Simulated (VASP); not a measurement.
# LaP (R-3m) in VASP: notebook, part 2 of 4

VASP 6.6.1. Earlier steps stand in the parts before.

## Step 4: Electric field gradients, LDA (equal xy, yz and zx shear strains of +1 %)

Input file INCAR:

```
SYSTEM = LaP
PREC = Accurate
ENCUT = 520
EDIFF = 1E-8
ISMEAR = -1
SIGMA = 0.03
LREAL = .False.
LASPH = .True.
NELM = 100
ALGO = Normal
ISIF = 2
LWAVE = .False.
LCHARG = .False.
GGA = CA
LEFG = .True.
NBANDS = 15
```

Input file KPOINTS:

```
Automatic mesh
0
Gamma
  10 10 10
  0 0 0
```

Input file POSCAR:

```
LaP
1.0
    0.0301250000      3.0275625000      3.0275625000
    3.0275625000      0.0301250000      3.0275625000
    3.0275625000      3.0275625000      0.0301250000
La P
1 1
Direct
    0.0000000000      0.0000000000      0.0000000000
    0.5000000000      0.5000000000      0.5000000000
```

Potentials or basis: VASP PAW LDA potentials, release 64 (La, P).

Run with:

```
$ cat potpaw_LDA.64/La/POTCAR potpaw_LDA.64/P/POTCAR > POTCAR
$ mpirun -np 1 vasp_std > vasp.out
```

OUTCAR:

```text
SYSTEM = LaP
   PREC = Accurate
   ENCUT = 520
   EDIFF = 1E-8
   ISMEAR = -1
   LREAL = .False.
   LASPH = .True.
   NELM = 100
   ISIF = 2
   GGA = CA

 ion  position               nearest neighbor table
   1  0.000  0.000  0.000-   2 3.01   2 3.01   2 3.01   2 3.01   2 3.01   2 3.01
   2  0.500  0.500  0.500-   1 3.01   1 3.01   1 3.01   1 3.01   1 3.01   1 3.01

  LATTYP: Found a trigonal (rhomboedric) cell.
 ALAT       =     4.2817259252
 COS(alpha) =     0.5099250056

  Lattice vectors:

 A1 = (   0.0301250000,   3.0275625000,   3.0275625000)
 A2 = (   3.0275625000,   0.0301250000,   3.0275625000)
 A3 = (   3.0275625000,   3.0275625000,   0.0301250000)

Analysis of symmetry for initial positions (statically):
=====================================================================
 Subroutine PRICEL returns:
 Original cell was already a primitive cell.

 Routine SETGRP: Setting up the symmetry group for a
 trigonal (rhombohedral) supercell.

 Subroutine GETGRP returns: Found 12 space group operations
 (whereof 12 operations were pure point group operations)
 out of a pool of 12 trial point group operations.

The static configuration has the point symmetry D_3d.

Analysis of symmetry for dynamics (positions and initial velocities):
=====================================================================
 Subroutine PRICEL returns:
 Original cell was already a primitive cell.

 Routine SETGRP: Setting up the symmetry group for a
 trigonal (rhombohedral) supercell.

 Subroutine GETGRP returns: Found 12 space group operations
 (whereof 12 operations were pure point group operations)
 out of a pool of 12 trial point group operations.

The dynamic configuration has the point symmetry D_3d.

 Subroutine INISYM returns: Found 12 space group operations
 (whereof 12 operations are pure point group operations),
 and found     1 'primitive' translations

----------------------------------------------------------------------------------------

                                     Primitive cell

  volume of cell :      54.6737

  direct lattice vectors                    reciprocal lattice vectors
     0.030125000  3.027562500  3.027562500    -0.167634937  0.165983362  0.165983362
     3.027562500  0.030125000  3.027562500     0.165983362 -0.167634937  0.165983362
     3.027562500  3.027562500  0.030125000     0.165983362  0.165983362 -0.167634937

  length of vectors
     4.281725925  4.281725925  4.281725925     0.288448305  0.288448305  0.288448305

  position of ions in fractional coordinates (direct lattice)
     0.000000000  0.000000000  0.000000000
     0.500000000  0.500000000  0.500000000

  ion indices of the primitive-cell ions
   primitive index   ion index
                 1           1
                 2           2

----------------------------------------------------------------------------------------

 KPOINTS: Automatic mesh

Automatic generation of k-mesh.
 Grid dimensions read from file:
 generate k-points for:   10   10   10
[... 82 lines left out ...]
   IMIX   =      4    mixing-type and parameters
     AMIX     =   0.40;   BMIX     =  1.00
     AMIX_MAG =   1.60;   BMIX_MAG =  1.00
  volume/ion in A,a.u.               =      27.34       184.48
  Fermi-wavevector in a.u.,A,eV,Ry     =   1.086898  2.053938 16.073191  1.181346
  Thomas-Fermi vector in A             =   2.223045
   LORBIT       =      0    0 simple, 1 ext, 2 COOP (PROOUT), +10 PAW based schemes
   GGA     = CA    functional components
   LHFCALC =     F    Hartree Fock is set to
   AEXX    =    0.0000 exact exchange contribution
   IVDW    =     0    specifies the selected vdW correction
   LEPSILON=     F    determine dielectric tensor
   LRPA    =     F    only Hartree local field effects (RPA)
 non-spin polarized calculation
  energy-cutoff  :      520.00
  volume of cell :       54.67
 maximum number of plane-waves:      1486
   NGX = 15   NGY = 15   NGZ = 15

 number of electron      15.9999999 magnetization

 Free energy of the ion-electron system (eV)
  ---------------------------------------------------
  ext. energy  EPLUGINS =         0.00000000
  ---------------------------------------------------
  free energy    TOTEN  =       -14.68197123 eV

  energy without entropy =      -14.68113024  energy(sigma->0) =      -14.68155073

 E-fermi :   6.2740     XC(G=0):  -9.9352

 val. band max:        6.2631770995   @ k =   0.1000   0.1000  -0.0000
 cond. band min:       6.3511270900   @ k =   0.0000   0.0000   0.0000
 fundamental gap:      0.0879499905
 Fermi energy:         6.2740444556

 k-point     1 :       0.0000    0.0000    0.0000
  band No.  band energies     occupation
      1     -25.3392      2.00000
      2      -8.9062      2.00000
      3      -8.8940      2.00000
      4      -8.8940      2.00000
      5      -2.8325      2.00000
      6       6.3511      0.14227
      7       6.4050      0.02512
      8       6.4050      0.02512
      9       7.9253      0.00000
     10       8.0611      0.00000
     11       8.0611      0.00000
     12       8.7857      0.00000
     13       8.9145      0.00000
     14       8.9145      0.00000
[... 401 lines left out ...]
      2      -9.3588      2.00000
      3      -9.0678      2.00000
      4      -9.0582      2.00000
      5      -2.1896      2.00000
      6       4.5661      2.00000
      7       5.6856      2.00000
      8       5.8839      2.00000
      9       6.8137      0.00000
     10       9.0305      0.00000
     11       9.0670      0.00000
     12       9.1010      0.00000
     13       9.1202      0.00000
     14       9.2394      0.00000
     15       9.4725      0.00000

 [... further k-points ...]

------------------------ aborting loop because EDIFF is reached ----------------------------------------

  FORCE on cell =-STRESS in cart. coord.  units (eV):
  Direction    XX          YY          ZZ          XY          YZ          ZX
  --------------------------------------------------------------------------------------
  -------------------------------------------------------------------------------------
  Total       -1.1136283     -1.1136283     -1.1136283     -0.1166504     -0.1166504     -0.1166504
  in kB      -32.6341376    -32.6341376    -32.6341376     -3.4183629     -3.4183629     -3.4183629
  external PRESSURE =     -32.6341376 kB  Pullay stress =       0.0000000 kB

 VOLUME and BASIS-vectors are now :
 -----------------------------------------------------------------------------
  energy-cutoff  :      520.00
  volume of cell :       54.67
      direct lattice vectors                 reciprocal lattice vectors
     0.030125000  3.027562500  3.027562500    -0.167634937  0.165983362  0.165983362
     3.027562500  0.030125000  3.027562500     0.165983362 -0.167634937  0.165983362
     3.027562500  3.027562500  0.030125000     0.165983362  0.165983362 -0.167634937

 POSITION                                       TOTAL-FORCE (eV/Angst)
 -----------------------------------------------------------------------------------
      0.00000      0.00000      0.00000         0.000000      0.000000      0.000000
      3.04263      3.04263      3.04263        -0.000000     -0.000000     -0.000000
 -----------------------------------------------------------------------------------
    total drift:                                0.000000     -0.000000     -0.000000

  FREE ENERGIE OF THE ION-ELECTRON SYSTEM (eV)
  ---------------------------------------------------
  free  energy   TOTEN  =       -14.6819712275 eV

  energy  without entropy=      -14.6811302359  energy(sigma->0) =      -14.68155073

 Electric field gradients (V/A^2)
---------------------------------------------------------------------
 ion       V_xx      V_yy      V_zz      V_xy      V_xz      V_yz
---------------------------------------------------------------------
   1       0.000    -0.000    -0.000    -1.653    -1.653    -1.653
   2       0.000     0.000     0.000    -0.024    -0.024    -0.024
---------------------------------------------------------------------

 Electric field gradients after diagonalization (V/A^2)
 (convention: |V_zz| > |V_xx| > |V_yy|)
----------------------------------------------------------------------
 ion       V_xx      V_yy      V_zz     asymmetry (V_yy - V_xx)/ V_zz
----------------------------------------------------------------------
   1       1.653     1.653    -3.306       0.000
   2       0.024     0.024    -0.049       0.000
----------------------------------------------------------------------

           NMR quadrupolar parameters

 Cq : quadrupolar parameter    Cq=e*Q*V_zz/h
 eta: asymmetry parameters     (V_yy - V_xx)/ V_zz
 Q  : nuclear electric quadrupole moment in mb (millibarn)
----------------------------------------------------------------------
 ion       Cq(MHz)       eta       Q (mb)
----------------------------------------------------------------------
   1      -0.008       0.000       1.000
   2      -0.000       0.000       1.000
----------------------------------------------------------------------
```

OSZICAR:

```text
N       E                     dE             d eps       ncg     rms          rms(c)
DAV:   1     0.123271096055E+03    0.12327E+03   -0.57386E+03  3528   0.139E+03
DAV:   2    -0.149730497927E+01   -0.12477E+03   -0.11283E+03  4320   0.198E+02
DAV:   3    -0.144544160308E+02   -0.12957E+02   -0.12415E+02  5169   0.980E+01
DAV:   4    -0.150409495159E+02   -0.58653E+00   -0.58393E+00  6094   0.168E+01
DAV:   5    -0.150597146246E+02   -0.18765E-01   -0.18760E-01  4840   0.267E+00    0.422E+00
DAV:   6    -0.147069664301E+02    0.35275E+00   -0.14190E+00  5990   0.492E+00    0.285E+00
DAV:   7    -0.146877626983E+02    0.19204E-01   -0.68250E-02  5967   0.157E+00    0.136E+00
DAV:   8    -0.146823858908E+02    0.53768E-02   -0.13313E-02  6146   0.123E+00    0.209E-01
DAV:   9    -0.146820142611E+02    0.37163E-03   -0.14314E-03  6449   0.353E-01    0.131E-01
DAV:  10    -0.146819941404E+02    0.20121E-04   -0.62930E-04  6034   0.266E-01    0.448E-02
DAV:  11    -0.146819789360E+02    0.15204E-04   -0.33989E-04  6215   0.180E-01    0.160E-02
DAV:  12    -0.146819713411E+02    0.75949E-05   -0.60402E-05  6124   0.688E-02    0.321E-03
DAV:  13    -0.146819712890E+02    0.52085E-07   -0.14751E-06  5161   0.983E-03    0.182E-03
DAV:  14    -0.146819712281E+02    0.60948E-07   -0.61670E-07  6108   0.571E-03    0.263E-04
DAV:  15    -0.146819712275E+02    0.53819E-09   -0.12805E-08  3438   0.788E-04
   1 F= -.14681971E+02 E0= -.14681551E+02  d E =-.840992E-03
```

Run time: 75 s. Hardware: 1 thread of Intel Xeon Platinum 8375C at 2.90GHz (Ice Lake), shared host; peak memory 0.24 GiB.

Results:

```yaml
Free_energy: -14.6820 eV
Pressure: -3.3 GPa
Band_gap_on_the_k_mesh: zero (bands 8 and 9 overlap by 0.19 eV)
Largest_electric_field_gradient_by_atom: La -3.3; P -0.0 V/Å²
```

Electric field gradients, principal values (V/Å²):
```
atom  least  middle  greatest (by size)
1 La  1.653   1.653              -3.306
 2 P  0.024   0.024              -0.049
```

Caveat: the cell differs from its parent crystal (equal xy, yz and zx shear strains of +1 %); the cell stands under tension; semilocal functionals underestimate gaps, and a narrow one can read as zero; without QUAD_EFG the Cq values of the log hold for a quadrupole moment of 1 mb, not for the nuclei; spin-orbit coupling is left out, which moves the levels of the heavy elements.

(Part 2 of 4 ends here.)

The gap in the log of VASP goes by the Fermi energy; the results here count the filled bands.